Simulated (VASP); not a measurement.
Write the native input for VASP 6.6.1 that does the following.

* Task: single point
* Functional: PBE
* Potentials or basis: VASP PAW PBE potentials, release 64 (W_sv, F)
* Cutoff: 600 eV
* k mesh: 8 × 8 × 8
* Occupations: gaussian, width 0.1 eV
* Spin: no spin polarisation
* Hubbard terms: W d U = 6.2 eV
* Dipole correction: no
* Further INCAR settings: ALGO = Normal; EDIFF = 1e-06; NBANDS = 37

The structure of WF2 lies in POSCAR:

```
WF2
1.0
    4.5698041278      0.0000000000      0.0000000000
    0.0000000000      4.5698041278      0.0000000000
    0.0000000000      0.0000000000      3.8443839729
W F
2 4
Direct
    0.0000000000      0.0000000000      0.0000000000
    0.5000000000      0.5000000000      0.5000000000
    0.3097010678      0.3097010678      0.0000000000
    0.6902989322      0.6902989322      0.0000000000
    0.8097010678      0.1902989322      0.5000000000
    0.1902989322      0.8097010678      0.5000000000
```

The input as run:

INCAR

```
  PREC = Accurate
  ENCUT = 600
  EDIFF = 1E-6
  ISMEAR = 0
  SIGMA = 0.1
  LREAL = False
  LASPH = True
  NELM = 200
  ALGO = Normal
  ISIF = 2
  LWAVE = False
  LCHARG = False
  LMAXMIX = 4
  LDAU = True
  LDAUTYPE = 2
  LDAUL = 2 -1
  LDAUU = 6.2 0
  LDAUJ = 0 0
  LDAUPRINT = 1
  GGA = PE
  NBANDS = 37
  GGA_COMPAT = False
```

KPOINTS

```
regular mesh
0
Gamma
  8 8 8
```

Potentials or basis: VASP PAW PBE potentials, release 64 (W_sv, F).

Run with:

```console
$ cat potpaw_PBE.64/W_sv/POTCAR potpaw_PBE.64/F/POTCAR > POTCAR
$ mpirun -np 1 vasp_std > vasp.out
```

It gave:

```
Pressure               : 15.1 GPa
Largest force          : 2.029 eV/Å
Band gap on the k mesh : 1.06 eV (least direct gap 1.83 eV)
```

Caveat: the stress differs along the axes, from 1 to 22 GPa; spin-orbit coupling is left out, which moves the levels of the heavy elements; forces of over 1 eV/Å act on the atoms, so gaps and moduli don't describe the material at rest.

Wall time 5.3 min on 1 thread of Oxide Virtual Turin-like Processor, on a shared host, peak memory 0.32 GiB.
